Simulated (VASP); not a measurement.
RuBrCl: single point with PBE

Slab: RuBrCl, a slab with vacuum.

```xyz
3
Lattice="3.5442 0.0000 0.0000 -1.7721 3.0693 0.0000 0.0000 0.0000 30.4144" Properties=species:S:1:pos:R:3 pbc="T T T"
Ru    0.0000    2.0462    8.8142
Cl    1.7721    1.0231   10.6332
Br    1.7721    1.0231    7.5526
```

| Quantity | Value |
| --- | --- |
| Program | VASP 6.6.1 |
| Task | single point |
| Functional | PBE |
| Potentials or basis | VASP PAW PBE potentials, release 64 (Ru_pv, Cl, Br) |
| Cutoff | 520 eV |
| k mesh | 12 × 12 × 1 |
| Occupations | fermi-dirac, width 0.02 eV |
| Spin | no spin polarisation |

```
Largest force          : 0.024 eV/Å
Band gap on the k mesh : 0.40 eV, indirect (least direct gap 0.69 eV)
```

Forces on the atoms (eV/Å):
```
Ru   0.000  0.000  0.024
Cl   0.000  0.000 -0.004
Br   0.000  0.000 -0.020
```

Levels at points of the mesh, in eV from the valence-band top:
```tsv
k point	band 11	band 12	band 13	band 14	band 15	band 16	band 17	band 18
(0.00, 0.00, 0.00)	-2.74	-1.03	-0.56	-0.56	0.67	0.67	2.43	3.40
(0.50, 0.00, 0.00)	-2.79	-1.83	-0.59	-0.53	0.40	0.88	4.30	5.37
```

Wall time 2.4 min on 1 thread of Intel(R) Xeon(R) 6975P-C (Granite Rapids), with other jobs on the host, peak memory 0.52 GiB.
